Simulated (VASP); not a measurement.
Crystal: Li2MgH.

```
CELL_PARAMETERS angstrom
3.57094 0.00000 0.00000
-1.78547 3.09252 0.00000
0.00000 0.00000 6.31525
ATOMIC_POSITIONS crystal
Li 0.00000 0.00000 0.00000
Li 0.33333 0.66667 0.62142
Mg 0.00000 0.00000 0.39646
H 0.33333 0.66667 0.92538
```

- Program: VASP 6.6.1
- Task: relaxation of cell and atoms
- Functional: PBE
- Potentials or basis: VASP PAW PBE potentials, release 64 (Li_sv, Mg, H)
- Cutoff: 600 eV
- k mesh: 6 × 6 × 4
- Occupations: gaussian, width 0.1 eV
- Spin: no spin polarisation

At the start: pressure 1.6 GPa; volume 17.44 Å³/atom.

**Question.** How do energy, volume and symmetry change on relaxing?

**Answer.** Over 15 steps the energy falls by 381.7 meV/atom and the volume is 16.04 Å³/atom (-8.0 %); space group P3m1 (No. 156, to 0.05 Å).

Step by step:
| step | energy change (eV) | largest force (eV/Å) | pressure (GPa) | volume (Å³) |
| --- | --- | --- | --- | --- |
| 1 | 0.0000 | 1.6399 | 1.62 | 69.74 |
| 2 | -0.4013 | 1.3455 | 0.28 | 71.44 |
| 3 | -1.1530 | 0.4196 | -2.49 | 75.67 |
| 4 | -0.4319 | 1.2567 | -1.92 | 80.45 |
| 5 | -1.1975 | 0.5436 | -2.87 | 77.45 |
| 6 | -1.2112 | 0.4825 | -2.81 | 76.93 |
| 7 | -1.3457 | 0.5575 | -1.52 | 71.06 |
| 8 | -1.3548 | 0.5781 | -1.00 | 69.48 |
| 9 | -1.4194 | 0.5304 | -0.40 | 67.11 |
| 10 | -1.4629 | 0.3725 | 1.65 | 61.57 |
| 11 | -1.4692 | 0.3986 | 1.00 | 63.06 |
| 12 | -1.5121 | 0.1901 | 0.34 | 63.93 |
| 13 | -1.5230 | 0.1349 | -0.13 | 64.59 |
| 14 | -1.5267 | 0.0480 | -0.04 | 64.23 |
| 15 | -1.5267 | 0.0369 | -0.02 | 64.18 |

Final structure:
```
CELL_PARAMETERS angstrom
3.05630 0.00000 0.00000
-1.52815 2.64684 0.00000
0.00000 0.00000 7.93354
ATOMIC_POSITIONS crystal
Li 0.00000 0.00000 0.98724
Li 0.33333 0.66667 0.67780
Mg 0.00000 0.00000 0.37282
H 0.33333 0.66667 0.90539
```

Caveat: the cutoff is under 1.25 times the usual one of these potentials, so pressure, stress and relaxed cells hold a basis-set (Pulay) error.

Cost: the PBE cell relaxation behind this (4 atoms in its input) took 2.4 min (wall time) on one MPI rank of Intel Xeon Platinum 8488C (Sapphire Rapids). Command: `mpirun -np 1 vasp_std > vasp.out`. The host was shared, so the time is rough.
